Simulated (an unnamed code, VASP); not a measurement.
# Y in VASP and in the unnamed code

Contents of INCAR:

```
SYSTEM = Y
  ALGO = Normal
  EDIFF = 1E-6
  ENCUT = 500
  GGA = PE
  GGA_COMPAT = .FALSE.
  ISIF = 2
  ISMEAR = 0
  LASPH = .TRUE.
  LCHARG = .FALSE.
  LREAL = .FALSE.
  LWAVE = .FALSE.
  NBANDS = 12
  NELM = 120
  PREC = Accurate
  SIGMA = 0.1
```

File KPOINTS:

```
k-points
0
G
  6 6 6
  0 0 0
```

Contents of POSCAR:

```
Y
1.0
   -2.0978409962      2.0978409962      2.0978409962
    2.0978409962     -2.0978409962      2.0978409962
    2.0978409962      2.0978409962     -2.0978409962
Y
1
Direct
    0.0000000000      0.0000000000      0.0000000000
```

Input for the unnamed code:

```yaml
crystal:
  lattice:
    - [-2.0978409962, 2.0978409962, 2.0978409962]
    - [2.0978409962, -2.0978409962, 2.0978409962]
    - [2.0978409962, 2.0978409962, -2.0978409962]
  atoms:
    - { symbol: "Y", position: [0.0, 0.0, 0.0] }
basis:
  ecutwfc: 420
kpoints:
  mp_grid: { grid: [6, 6, 6] }
hamiltonian:
  xc: pbe
scf:
  occupations: { method: gaussian, width: 0.1 }
  lower_state_search: "off"
output:
  forces: true
  stress: true
  eigenvalues: true
```

Alike in both runs: task single point; functional PBE; k mesh 6 × 6 × 6; occupations gaussian, width 0.1 eV; no spin polarisation.

|  | VASP | unnamed code |
| --- | --- | --- |
| version | VASP 6.6.1 | unnamed code |
| potentials or method | VASP PAW PBE potentials, release 64 (Y_sv) | scalar-relativistic, plane waves, PAW |
| plane-wave cutoff (eV) | 500 | 420 |
| valence electrons in the cell | 11 | 11 |

```csv
,VASP,unnamed code,unnamed code less VASP
gap on the k mesh at the Fermi level (eV),none,none,-
pressure (GPa),-3.5,-3.5,+0.09
```

A gap of «none» marks a metal or a gap that the smearing closes. With one functional, cell and mesh, what is left measures potentials, basis and numerics.
